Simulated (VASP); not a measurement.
The system is Be2SeO4.

```
Be Se O
1.0
     3.77302    0.00000    0.00000
    -1.88651    3.26754    0.00000
     0.00000    0.00000    7.17067
Be Se O
2 1 4
Direct
  0.33333 0.66667 0.50000
  0.66667 0.33333 0.50000
  0.00000 0.00000 0.00000
  0.00000 0.00000 0.50000
  0.50000 0.00000 0.00000
  0.00000 0.50000 0.00000
  0.50000 0.50000 0.00000
```

The cell was generated, and may not be a known phase.

- Program: VASP 6.6.1
- Task: relaxation of cell and atoms
- Functional: PBE
- Potentials or basis: VASP PAW PBE potentials, release 64 (Be, Se, O)
- Cutoff: 600 eV
- k mesh: 4 × 4 × 2
- Occupations: gaussian, width 0.15 eV
- Spin: no spin polarisation

At the start: pressure 31.6 GPa; volume 12.63 Å³/atom.

Question: Where does the relaxation end?

Answer: Over 36 steps the energy falls by 1227.5 meV/atom and the volume is 9.56 Å³/atom (-24.3 %); space group P6/mmm (No. 191, to 0.1 Å) before and after.

The path:
```
step  energy change (eV)  largest force (eV/Å)  pressure (GPa)  volume (Å³)
   1              0.0000                0.0000           31.57        88.40
   2             -0.7265                0.0000          -13.73       123.11
   3             -2.0247                0.0000           -0.99       105.20
   4             -2.0258                0.0000           -0.58       104.85
   5             -2.0257                0.0000           -0.18       104.51
   6             -2.0301                0.0000           -0.18       103.99
   7             -2.0441                0.0000           -0.18       102.44
   8             -2.0770                0.0000           -0.15        99.33
   9             -2.1761                0.0000            0.11        93.09
  10             -2.7078                0.0000            2.27        80.52
  11             -4.1850                0.0000           45.41        55.02
  12             -3.2351                0.0000           96.71        47.98
  13             -4.1881                0.0000           49.63        54.01
  14             -4.1882                0.0000           49.65        54.01
  15             -4.1884                0.0000           49.69        54.00
  16             -4.1888                0.0000           49.79        53.98
  17             -4.1896                0.0000           49.99        53.93
  18             -4.1911                0.0000           50.39        53.85
  19             -4.1935                0.0000           51.23        53.69
  20             -4.1956                0.0000           53.02        53.36
  21             -4.1984                0.0000           53.00        53.36
  22             -4.2068                0.0000           52.95        53.36
  23             -4.2237                0.0000           52.86        53.37
  24             -4.2574                0.0000           52.68        53.38
  25             -4.3242                0.0000           52.34        53.41
  26             -4.4559                0.0000           51.68        53.47
  27             -4.7112                0.0000           50.54        53.57
  28             -5.1951                0.0000           48.92        53.75
  29             -6.0047                0.0000           47.95        54.01
  30             -6.6941                0.0000           56.67        54.12
  31             -7.3497                0.0000           43.22        56.27
  32             -8.4539                0.0000           12.04        63.05
  33             -8.5885                0.0000            1.24        66.36
  34             -8.5906                0.0000           -0.17        66.86
  35             -8.5918                0.0000           -0.14        66.88
  36             -8.5928                0.0000           -0.07        66.93
```

Final structure:
```
Be Se O
1.0
     4.88659    0.00000    0.00000
    -2.44330    4.23192    0.00000
     0.00000    0.00000    3.23666
Be Se O
2 1 4
Direct
  0.33333 0.66667 0.50000
  0.66667 0.33333 0.50000
  0.00000 0.00000 0.00000
  0.00000 0.00000 0.50000
  0.50000 0.00000 0.00000
  0.00000 0.50000 0.00000
  0.50000 0.50000 0.00000
```

Caveat: the k points lie up to 0.97 Å⁻¹ apart in the final cell, too coarse for converged energies, forces and pressures; the volume moved by over 15 % at a fixed basis, so the end points are rough.

Timing: the PBE cell relaxation behind this (7 atoms in its input) took 11 min of wall time on one MPI rank of Intel Xeon 8481C. Command: `mpirun -np 1 vasp_std > vasp.out`. The host was shared with other jobs.
